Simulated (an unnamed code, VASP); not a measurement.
This is a calculation of Eu2CoSi3 for the unnamed code.

File input.yaml:

```yaml
crystal:
  lattice:
    - [4.0856632581, 0.0, 0.0]
    - [-2.0428316291, 3.5382881729, 0.0]
    - [0.0, 0.0, 8.9462878461]
  atoms:
    - { symbol: Eu, position: [0.6666666667, 0.3333333333, 0.260224], spin: 7.0 }
    - { symbol: Eu, position: [0.6666666667, 0.3333333333, 0.739776], spin: 7.0 }
    - { symbol: Co, position: [0.0, 0.0, 0.5], spin: 2.0 }
    - { symbol: Si, position: [0.3333333333, 0.6666666667, 0.0] }
    - { symbol: Si, position: [0.3333333333, 0.6666666667, 0.5] }
    - { symbol: Si, position: [0.0, 0.0, 0.0] }
hamiltonian:
  xc: pbe
  pseudopotentials: { kind: paw }
magnetization:
  spin_polarized: true
kpoints:
  mp_grid: { grid: [8, 8, 3] }
scf:
  occupations: { method: fermi_dirac, width: 0.05 }
output:
  forces: true
  stress: true
  eigenvalues: true
```

Potentials or basis: unnamed-code PAW.

The run is started by

```sh
$ dft run input.yaml --threads 2 --pin off --max-ram 5120MiB --backend cpu --events-out ev --progress --plain --runs-dir out
```

**Question.** Translate it to VASP 6.6.1. Potentials there: VASP PAW PBE potentials, release 64 (Eu, Co, Si).

**Answer.** As run (the cutoff follows the program's own potentials):

Contents of INCAR:

```
SYSTEM = Eu2CoSi3
PREC = Accurate ; ENCUT = 520
EDIFF = 1E-7 ; ISMEAR = -1
SIGMA = 0.05 ; LREAL = .FALSE.
LASPH = .TRUE. ; NELM = 150
ALGO = Normal ; ISIF = 2
LWAVE = .FALSE. ; LCHARG = .FALSE.
ISPIN = 2 ; MAGMOM = 7 7 2 0 0 0
LORBIT = 11 ; LMAXMIX = 6
GGA = PE ; NBANDS = 40
```

The input KPOINTS:

```
Automatic mesh
0
G
  8 8 3
  0 0 0
```

POSCAR

```
Eu2CoSi3
1.0
    4.0856632581      0.0000000000      0.0000000000
   -2.0428316291      3.5382881729      0.0000000000
    0.0000000000      0.0000000000      8.9462878461
Eu Co Si
2 1 3
Direct
    0.6666666667      0.3333333333      0.2602240000
    0.6666666667      0.3333333333      0.7397760000
    0.0000000000      0.0000000000      0.5000000000
    0.3333333333      0.6666666667      0.0000000000
    0.3333333333      0.6666666667      0.5000000000
    0.0000000000      0.0000000000      0.0000000000
```

Potentials or basis: VASP PAW PBE potentials, release 64 (Eu, Co, Si).

Launch:

```console
$ cat potpaw_PBE.64/Eu/POTCAR potpaw_PBE.64/Co/POTCAR potpaw_PBE.64/Si/POTCAR > POTCAR
$ mpirun -np 1 vasp_std > vasp.out
```

Both were run:

|  | VASP | unnamed code | unnamed code less VASP |
| --- | --- | --- | --- |
| gap on the k mesh at the Fermi level (eV) | none | none | - |
| pressure (GPa) | -4.6 | -4.4 | +0.17 |
| traceless stress, the component that is largest in VASP (GPa) | 0.68 | 0.75 | +0.072 |
| rms of the force components (eV/Å) | 0.018 | 0.018 | 0.0000 |
| net moment per atom (μB) | 2.26 | 2.26 | +0.001 |
| size of the moment on the site where the two differ most (μB) | 6.47 | 6.66 | +0.197 |

Site moments also hang on the region over which each program counts them. Atom by atom the forces differ by 0.000 eV/Å (rms over components). A gap of «none» marks a metal or a gap that the smearing closes. VASP's potentials hold 55 valence electrons a cell and the unnamed code's 63, so a difference there can come from the potentials and not from the codes.

Neither program's run includes spin-orbit coupling.

How long it took:

|  | unnamed code | VASP |
| --- | --- | --- |
| wall time | 22 s | not given |
| run on | 2 threads | 1 core |
| processor | Arm Neoverse V2 | Intel Xeon Platinum 8488C (Sapphire Rapids) |
| launch command | `dft run input.yaml --threads 2 --pin off --max-ram 5120MiB --backend cpu --events-out ev --progress --plain --runs-dir out` | `mpirun -np 1 vasp_std > vasp.out` |

Each time is that of a single run on a host shared with other jobs, which can slow it. A run may also have computed things that aren't shown. The unnamed code was a development build. These times show the scale of the cost.
